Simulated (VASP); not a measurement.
Write the native input for VASP 6.6.1 that does the following.

```yaml
Task: single point
Functional: PBE
Potentials_or_basis: VASP PAW PBE potentials, release 64 (Ni)
Cutoff: 520 eV
k_mesh: 15 × 10 × 1
Occupations: fermi-dirac, width 0.05 eV
Spin: collinear spin, ferromagnetic start
Starting_moments: "[1.0, 1.0, 1.0, 1.0, 1.0, 1.0, 1.0] μB"
Dipole_correction: yes
Further_INCAR_settings: ALGO = Normal; EDIFF = 1e-06; NBANDS = 48
```

The structure of Ni lies in POSCAR:

```
Ni
1.0
    2.4880369114      0.0000000000      0.0000000000
    0.0000000000      3.5186155437      0.0000000000
    0.0000000000      0.0000000000     23.4641000000
Ni
7
Direct
    0.0000000000      0.0000000000      0.3409461532
    0.5000000000      0.5000000000      0.3939641021
    0.0000000000      0.0000000000      0.4469820511
    0.5000000000      0.5000000000      0.5000000000
    0.0000000000      0.0000000000      0.5530179489
    0.5000000000      0.5000000000      0.6060358979
    0.0000000000      0.0000000000      0.6590538468
```

One way to write it, as run:

INCAR

```
PREC     = Accurate       # precision mode
ENCUT    = 520            # plane-wave cutoff, eV
EDIFF    = 1E-6           # SCF threshold, eV
ISMEAR   = -1             # smearing method
SIGMA    = 0.05           # smearing width, eV
LREAL    = F              # projectors in reciprocal space
LASPH    = T              # aspherical terms in the spheres
NELM     = 150            # most SCF steps
ALGO     = Normal         # electronic algorithm
ISIF     = 2              # what is computed and relaxed
LWAVE    = F              # write WAVECAR
LCHARG   = F              # write CHGCAR
ISPIN    = 2              # spin polarisation
MAGMOM   = 1 1 1 1 1 1 1  # initial moments
LORBIT   = 11             # projections on sites
LMAXMIX  = 4              # l up to which the mixer works
LDIPOL   = T            
IDIPOL   = 3            
DIPOL    = 0.5 0.5 0.500
GGA      = PE             # functional
NBANDS   = 48             # bands
KPAR     = 4
```

KPOINTS

```
Automatic mesh
0
Gamma
  15 10 1
```

Potentials or basis: VASP PAW PBE potentials, release 64 (Ni).

Launch:

```bash
$ cat potpaw_PBE.64/Ni/POTCAR > POTCAR
$ mpirun -np 4 vasp_std > vasp.out
```

Results of the run:

| Property | Result |
| --- | --- |
| Largest force | 0.607 eV/Å |
| Net moment | 4.79 μB per cell |
| Site moments | Ni +0.77, +0.68, +0.67, +0.63 (each value once) μB |
| Valence electrons inside the program's atomic spheres | Ni 9.08, 9.26, 9.30, 9.31 (each value once) |

Wall time 9.7 min on 4 MPI ranks on Intel(R) Xeon(R) Platinum 8259CL CPU @ 2.50GHz (Skylake/Cascade Lake), with other jobs on the host, peak memory 0.82 GiB a rank.
